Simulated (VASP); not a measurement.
# AcC (Pm-3m) in VASP: elastic constants with PBEsol

Aim: the elastic constants of AcC with PBEsol.

All numbers are computed with VASP 6.6.1; they aren't measurements. Logs are shortened: lines on timing, memory, paths and dates and some standing lists are left out, and cuts for length are marked.

## (1) The cell of the first run

Symmetry: Pm-3m, No. 221, cubic system. Conventional cell: a = 3.363 Å, b = 3.363 Å, c = 3.363 Å, α = 90.00°, β = 90.00°, γ = 90.00°. Ac (site symmetry m-3m) has 8 C at 2.91 Å and 6 Ac at 3.36 Å within 3.8 Å. Within 3.8 Å of C (site symmetry m-3m) lie 8 Ac at 2.91 Å and 6 C at 3.36 Å.

## (2) Elastic constants, PBEsol

INCAR

```
ALGO = Normal
EDIFF = 1E-8
ENCUT = 600
GGA = PS
GGA_COMPAT = F
IBRION = 6
ISIF = 3
ISMEAR = 0
LASPH = T
LCHARG = T
LMAXMIX = 6
LREAL = F
LWAVE = F
NELM = 200
NFREE = 2
NSW = 1
POTIM = 0.015
PREC = Accurate
SIGMA = 0.05
```

KPOINTS

```
k-points
0
Gamma
  10 10 10
```

POSCAR

```
AcC
1.0
    3.3633217039      0.0000000000      0.0000000000
    0.0000000000      3.3633217039      0.0000000000
    0.0000000000      0.0000000000      3.3633217039
Ac C
1 1
Direct
    0.0000000000      0.0000000000      0.0000000000
    0.5000000000      0.5000000000      0.5000000000
```

Potentials or basis: VASP PAW PBE potentials, release 64 (Ac, C).

The run is started by

```
> cat potpaw_PBE.64/Ac/POTCAR potpaw_PBE.64/C/POTCAR > POTCAR
> mpirun -np 1 vasp_std > vasp.out
```

OUTCAR:

```text
EDIFF = 1E-8
   ENCUT = 600
   GGA = PS
   IBRION = 6
   ISIF = 3
   ISMEAR = 0
   LASPH = T
   LREAL = F
   NELM = 200
   NFREE = 2
   NSW = 1
   POTIM = 0.015
   PREC = Accurate

 ion  position               nearest neighbor table
   1  0.000  0.000  0.000-
   2  0.500  0.500  0.500-

  LATTYP: Found a simple cubic cell.
 ALAT       =     3.3633217039

  Lattice vectors:

 A1 = (   3.3633217039,   0.0000000000,   0.0000000000)
 A2 = (   0.0000000000,   3.3633217039,   0.0000000000)
 A3 = (   0.0000000000,   0.0000000000,   3.3633217039)

Analysis of symmetry for initial positions (statically):
=====================================================================
 Subroutine PRICEL returns:
 Original cell was already a primitive cell.

 Routine SETGRP: Setting up the symmetry group for a
 simple cubic supercell.

 Subroutine GETGRP returns: Found 48 space group operations
 (whereof 48 operations were pure point group operations)
 out of a pool of 48 trial point group operations.

The static configuration has the point symmetry O_h .

Analysis of symmetry for dynamics (positions and initial velocities):
=====================================================================
 Subroutine PRICEL returns:
 Original cell was already a primitive cell.

 Routine SETGRP: Setting up the symmetry group for a
 simple cubic supercell.

 Subroutine GETGRP returns: Found 48 space group operations
 (whereof 48 operations were pure point group operations)
 out of a pool of 48 trial point group operations.

The dynamic configuration has the point symmetry O_h .

 Subroutine INISYM returns: Found 48 space group operations
 (whereof 48 operations are pure point group operations),
 and found     1 'primitive' translations

----------------------------------------------------------------------------------------

                                     Primitive cell

  volume of cell :      38.0457

  direct lattice vectors                    reciprocal lattice vectors
     3.363321704  0.000000000  0.000000000     0.297325111  0.000000000  0.000000000
     0.000000000  3.363321704  0.000000000     0.000000000  0.297325111  0.000000000
     0.000000000  0.000000000  3.363321704     0.000000000  0.000000000  0.297325111

  length of vectors
     3.363321704  3.363321704  3.363321704     0.297325111  0.297325111  0.297325111

  position of ions in fractional coordinates (direct lattice)
     0.000000000  0.000000000  0.000000000
     0.500000000  0.500000000  0.500000000

  ion indices of the primitive-cell ions
   primitive index   ion index
                 1           1
                 2           2

----------------------------------------------------------------------------------------

 KPOINTS: k-points

Automatic generation of k-mesh.
 Grid dimensions read from file:
 generate k-points for:   10   10   10

 Generating k-lattice:

  Cartesian coordinates                     Fractional coordinates (reciprocal lattice)
     0.029732511  0.000000000  0.000000000     0.100000000  0.000000000  0.000000000
[... 110 lines left out ...]

------------------------ aborting loop because EDIFF is reached ----------------------------------------

  FORCE on cell =-STRESS in cart. coord.  units (eV):
  Direction    XX          YY          ZZ          XY          YZ          ZX
  --------------------------------------------------------------------------------------
  -------------------------------------------------------------------------------------
  Total        0.0293466      0.0293466      0.0293466      0.0000000      0.0000000      0.0000000
  in kB        1.2358421      1.2358421      1.2358421      0.0000000      0.0000000      0.0000000
  external PRESSURE =       1.2358421 kB  Pullay stress =       0.0000000 kB
[... 89 lines left out ...]
  FREE ENERGIE OF THE ION-ELECTRON SYSTEM (eV)
  ---------------------------------------------------
  free  energy   TOTEN  =       -12.4047807923 eV

  energy  without entropy=      -12.4015987329  energy(sigma->0) =      -12.40318976

[... ionic steps 4 to 14 ...]

--------------------------------------- Ionic step       15  -------------------------------------------

 number of electron      15.0000000 magnetization

------------------------ aborting loop because EDIFF is reached ----------------------------------------
[... 67 lines left out ...]
--------------------------------------- Ionic step       17  -------------------------------------------

 number of electron      15.0000000 magnetization

 Free energy of the ion-electron system (eV)
  ---------------------------------------------------
  ext. energy  EPLUGINS =         0.00000000
  ---------------------------------------------------
  free energy    TOTEN  =       -12.40736383 eV

  energy without entropy =      -12.40383579  energy(sigma->0) =      -12.40559981

 E-fermi :   8.0362     XC(G=0): -11.4814

 val. band max:        8.0288977353   @ k =   0.1000   0.5000   0.1000
 cond. band min:       8.0379554400   @ k =   0.1000   0.0000   0.3000
 fundamental gap:      0.0090577047
 Fermi energy:         8.0361673020

 k-point     1 :       0.0000    0.0000    0.0000
  band No.  band energies     occupation
      1     -26.5965      2.00000
      2      -5.2791      2.00000
      3      -5.2790      2.00000
      4      -5.2790      2.00000
      5      -1.7457      2.00000
      6       7.4969      2.00000
      7       7.5000      2.00000
      8       8.9053      0.00000
      9       8.9053      0.00000
     10       8.9092      0.00000
     11      13.2725      0.00000
[... 309 lines left out ...]
 k-point    24 :       0.3000    0.1000    0.1000
  band No.  band energies     occupation
      1     -26.4002      2.00000
      2      -7.4148      2.00000
      3      -5.4200      2.00000
      4      -5.3026      2.00000
      5       0.1212      2.00000
      6       5.8644      2.00000
      7       7.4296      2.00000
      8       8.2474      0.00000
      9       8.9495      0.00000
     10      11.3347      0.00000
     11      12.7159      0.00000

 [... further k-points ...]

------------------------ aborting loop because EDIFF is reached ----------------------------------------

  FORCE on cell =-STRESS in cart. coord.  units (eV):
  Direction    XX          YY          ZZ          XY          YZ          ZX
  --------------------------------------------------------------------------------------
  -------------------------------------------------------------------------------------
  Total        0.0301377      0.0298445      0.0298445     -0.0000000      0.0000000      0.0000000
  in kB        1.2691579      1.2568110      1.2568110     -0.0000000      0.0000000      0.0000000
  external PRESSURE =       1.2609267 kB  Pullay stress =       0.0000000 kB
[... 17 lines left out ...]
  FREE ENERGIE OF THE ION-ELECTRON SYSTEM (eV)
  ---------------------------------------------------
  free  energy   TOTEN  =       -12.4073638314 eV

  energy  without entropy=      -12.4038357907  energy(sigma->0) =      -12.40559981

 INTERNAL STRAIN TENSORS FROM STRAINED CELLS
 ============================================

 INTERNAL STRAIN TENSOR FOR ION    1 for displacements in x,y,z  (eV/Angst):
          X           Y           Z          XY          YZ          ZX
  --------------------------------------------------------------------------------
  x     0.00000     0.00000     0.00000     0.00000     0.00000    -0.00000
  y     0.00000     0.00000     0.00000     0.00000     0.00000     0.00000
  z     0.00000     0.00000     0.00000     0.00000     0.00000     0.00000

 INTERNAL STRAIN TENSORS FROM DISPLACED ATOMS
 ============================================

 INTERNAL STRAIN TENSOR FOR ION    1 for displacements in x,y,z  (eV/Angst):
          X           Y           Z          XY          YZ          ZX
  --------------------------------------------------------------------------------
  x     0.00000     0.00000     0.00000     0.00000     0.00000     0.00000
  y     0.00000     0.00000     0.00000     0.00000     0.00000     0.00000
  z     0.00000     0.00000     0.00000     0.00000     0.00000     0.00000

 INTERNAL STRAIN TENSOR FOR ION    2 for displacements in x,y,z  (eV/Angst):
          X           Y           Z          XY          YZ          ZX
  --------------------------------------------------------------------------------
  x     0.00000     0.00000     0.00000     0.00000     0.00000     0.00000
  y     0.00000     0.00000     0.00000     0.00000     0.00000     0.00000
  z     0.00000     0.00000     0.00000     0.00000     0.00000     0.00000

 Eigenvectors and eigenvalues of the dynamical matrix
 ----------------------------------------------------

   1 f  =    0.000826 THz     0.005192 2PiTHz    0.027564 cm-1     0.003418 meV
             X         Y         Z           dx          dy          dz
      0.000000  0.000000  0.000000    -0.054289   -0.968117   -0.097417
      1.681661  1.681661  1.681661    -0.012496   -0.222831   -0.022422
[... 21 lines left out ...]
   6 f/i=    5.508282 THz    34.609556 2PiTHz  183.736506 cm-1    22.780413 meV
             X         Y         Z           dx          dy          dz
      0.000000  0.000000  0.000000    -0.000000   -0.224305    0.000000
      1.681661  1.681661  1.681661     0.000000    0.974519    0.000000

--------------------------------------------------------------------------------------------------------

 ELASTIC MODULI CONTR FROM IONIC RELAXATION (kBar)
 Direction    XX          YY          ZZ          XY          YZ          ZX
 --------------------------------------------------------------------------------
 XX           0.0000      0.0000      0.0000      0.0000      0.0000      0.0000
 YY           0.0000      0.0000      0.0000      0.0000      0.0000      0.0000
 ZZ           0.0000      0.0000      0.0000      0.0000      0.0000      0.0000
 XY           0.0000      0.0000      0.0000      0.0000      0.0000      0.0000
 YZ           0.0000      0.0000      0.0000      0.0000      0.0000      0.0000
 ZX           0.0000      0.0000      0.0000      0.0000      0.0000      0.0000
 --------------------------------------------------------------------------------

 TOTAL ELASTIC MODULI (kBar)
 Direction    XX          YY          ZZ          XY          YZ          ZX
 --------------------------------------------------------------------------------
 XX         784.7518    958.9723    958.9723      0.0000      0.0000      0.0000
 YY         958.9723    784.7518    958.9723     -0.0000     -0.0000     -0.0000
 ZZ         958.9723    958.9723    784.7518      0.0000      0.0000      0.0000
 XY           0.0000     -0.0000      0.0000   -296.7293      0.0000      0.0000
 YZ           0.0000     -0.0000      0.0000      0.0000   -296.7293      0.0000
 ZX           0.0000     -0.0000      0.0000      0.0000      0.0000   -296.7293
 --------------------------------------------------------------------------------
```

It took 36 min on 1 thread of Intel Xeon 8259CL, shared host; peak memory 0.46 GiB.

Results:

```
Elastic constants C11, C12, C44 : 78, 96, -30 GPa
Voigt bulk modulus              : 90 GPa
Highest phonon frequency at Γ   : 0 cm⁻¹
Most unstable mode              : 184i cm⁻¹
```

Phonon frequencies in cm⁻¹ (negative: imaginary):
| q point | frequencies |
| --- | --- |
| (0.000, 0.000, 0.000) | -184 -184 -184 0 0 0 |

Elastic tensor in Voigt notation (GPa, in the Cartesian axes of the cell as first typed):
```
 78  96  96   0   0   0
 96  78  96   0   0   0
 96  96  78   0   0   0
  0   0   0 -30   0   0
  0   0   0   0 -30   0
  0   0   0   0   0 -30
```

Clamped-ion elastic tensor (GPa):
```
 78  96  96   0   0   0
 96  78  96   0   0   0
 96  96  78   0   0   0
  0   0   0 -30   0   0
  0   0   0   0 -30   0
  0   0   0   0   0 -30
```

Caveat: some modes are imaginary; the elastic tensor has a negative eigenvalue, so either the cell is unstable as it stands or the mesh is too thin; the PAW data sets were made with another functional, which shifts forces and pressure a little; spin-orbit coupling is left out, which moves the levels of the heavy elements.
